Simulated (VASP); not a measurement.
The system is GaH2.

```
CELL_PARAMETERS angstrom
3.10016 0.00000 0.00000
-1.55008 2.68482 0.00000
0.00000 0.00000 3.34735
ATOMIC_POSITIONS crystal
Ga 0.00000 0.00000 0.00000
H 0.33333 0.66667 0.50000
H 0.66667 0.33333 0.50000
```

| Property | Result |
| --- | --- |
| Program | VASP 6.6.1 |
| Task | relaxation of cell and atoms |
| Functional | PBE |
| Potentials or basis | VASP PAW PBE potentials, release 64 (Ga_d, H) |
| Cutoff | 600 eV |
| k mesh | 18 × 18 × 14 |
| Occupations | gaussian, width 0.1 eV |
| Spin | no spin polarisation |

At the start: pressure -4.5 GPa; volume 9.29 Å³/atom.

**Question.** Where does the relaxation end?

**Answer.** Over 4 steps the energy falls by 13.8 meV/atom and the volume is 8.40 Å³/atom (-9.5 %); space group P6/mmm (No. 191, to 0.1 Å) before and after.

The path:
```
step  energy change (eV)  largest force (eV/Å)  pressure (GPa)  volume (Å³)
   1              0.0000                0.0000           -4.49        27.86
   2             -0.0249                0.0000           -3.10        26.82
   3             -0.0412                0.0000           -0.32        25.36
   4             -0.0413                0.0000            0.06        25.21
```

Final structure:
```xyz
3
Lattice="2.9913 0.0000 0.0000 -1.4957 2.5906 0.0000 0.0000 0.0000 3.2534" Properties=species:S:1:pos:R:3 pbc="T T T"
Ga    2.9913    0.0000    3.2534
H     0.0000    1.7270    1.6267
H     1.4957    0.8635    1.6267
```

Caveat: an odd number of electrons without spin polarisation forces a metal; a magnetic or distorted state may lie lower.

Cost: the PBE cell relaxation behind this (3 atoms in its input) needed 2.3 min on one MPI rank of Intel Xeon 6975P-C (Granite Rapids). Command: `mpirun -np 1 vasp_std > vasp.out`. The host was shared, so the time is rough.
